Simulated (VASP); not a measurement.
CaO:

```
Ca O
1.0
     2.91366    0.00000    0.00000
     0.00000    2.91366    0.00000
     0.00000    0.00000    2.91366
Ca O
1 1
Direct
  0.00000 0.00000 0.00000
  0.50000 0.50000 0.50000
```

This cell differs from its parent crystal: strain +0.4%.

Base run:

| Item | Value |
| --- | --- |
| Program | VASP 6.6.1 |
| Functional | r2SCAN |
| Potentials or basis | VASP PAW PBE potentials, release 64 (Ca_sv, O) |
| Cutoff | 520 eV |
| k mesh | 8 × 8 × 8 |
| Occupations | gaussian, width 0.01 eV |
| Spin | no spin polarisation |

Its results: band gap on the k mesh 3.28 eV (least direct gap 3.59 eV); pressure -0.2 GPa.

Q: The run is repeated on the same cell with these changes: functional from r2SCAN to PBE; occupations from gaussian, width 0.01 eV to fermi-dirac, width 0.02 eV. What comes out?

A: Band gap on the k mesh 2.76 eV (least direct gap 3.07 eV); pressure 3.0 GPa.

Caveats: the structure was generated, so it needn't be the stable form of CaO; the PAW data sets were made with another functional, which shifts forces and pressure a little (at least some runs).

A k mesh can miss the band edges.

Wall-clock times with 2 atoms in the input: PBE single point, 6.5 s; r2SCAN single point, 22 s. They ran on one MPI rank of Intel Xeon Platinum 8488C (Sapphire Rapids). Launch command: `mpirun -np 1 vasp_std > vasp.out`. This isn't a like-for-like benchmark. The hosts were shared with other jobs.
